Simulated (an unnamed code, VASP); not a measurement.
# Two plane-wave programs on Ge

Contents of INCAR:

```
ALGO = Normal
EDIFF = 1E-6
ENCUT = 520
GGA = PS
ISIF = 2
ISMEAR = 0
LASPH = T
LCHARG = T
LELF = T
LREAL = F
LVHAR = T
LWAVE = F
NBANDS = 21
NELM = 100
PREC = Accurate
SIGMA = 0.15
```

File KPOINTS:

```
k-points
0
Gamma
  18 18 18
```

POSCAR

```
Ge
1.0
    0.0000000000      2.8378807263      2.8378807263
    2.8378807263      0.0000000000      2.8378807263
    2.8378807263      2.8378807263      0.0000000000
Ge
2
Direct
    0.5000000000      0.5000000000      0.5000000000
    0.7500000000      0.7500000000      0.7500000000
```

Input for the unnamed code:

```yaml
crystal:
  lattice:
    - [0.0, 2.8378807263, 2.8378807263]
    - [2.8378807263, 0.0, 2.8378807263]
    - [2.8378807263, 2.8378807263, 0.0]
  atoms:
    - { symbol: Ge, position: [0.5, 0.5, 0.5] }
    - { symbol: Ge, position: [0.75, 0.75, 0.75] }
basis:
  ecutwfc: 420
kpoints:
  mp_grid: { grid: [18, 18, 18] }
hamiltonian:
  xc: pbesol
scf:
  occupations: { method: gaussian, width: 0.15 }
output:
  forces: true
  stress: true
  eigenvalues: true
  write_density: true
  write_potential: true
  elf: true
  volumetric_format: npy
```

Alike in both runs: task single point; functional PBEsol; k mesh 18 × 18 × 18; occupations gaussian, width 0.15 eV; no spin polarisation.

|  | VASP | unnamed code |
| --- | --- | --- |
| version | VASP 6.6.1 | unnamed code |
| potentials or method | VASP PAW PBE potentials, release 64 (Ge_d) | scalar-relativistic, plane waves, PAW |
| plane-wave cutoff (eV) | 520 | 420 |
| valence electrons in the cell | 28 | 28 |

```tsv
	VASP	unnamed code	unnamed code less VASP
gap on the k mesh at the Fermi level (eV)	none	none	-
pressure (GPa)	-0.1	0.0	+0.09
```

VASP's potentials were made for PBE, not for PBEsol. A gap of «none» marks a metal or a gap that the smearing closes.

Time and hardware:

|  | unnamed code | VASP |
| --- | --- | --- |
| wall time | 12 s | not given |
| run on | 1 thread | 1 core |
| processor | Arm Neoverse V2 | AMD EPYC 7571 |
| launch command | `dft run input.yaml --threads 1 --pin off --max-ram 2560MiB --backend cpu --events-out ev --progress --plain --runs-dir out` | `mpirun -np 1 vasp_std > vasp.out` |

Each time is that of a single run on a host shared with other jobs, which can slow it. A time includes anything else that the run computed. The unnamed code was a development build. These times show the scale of the cost.
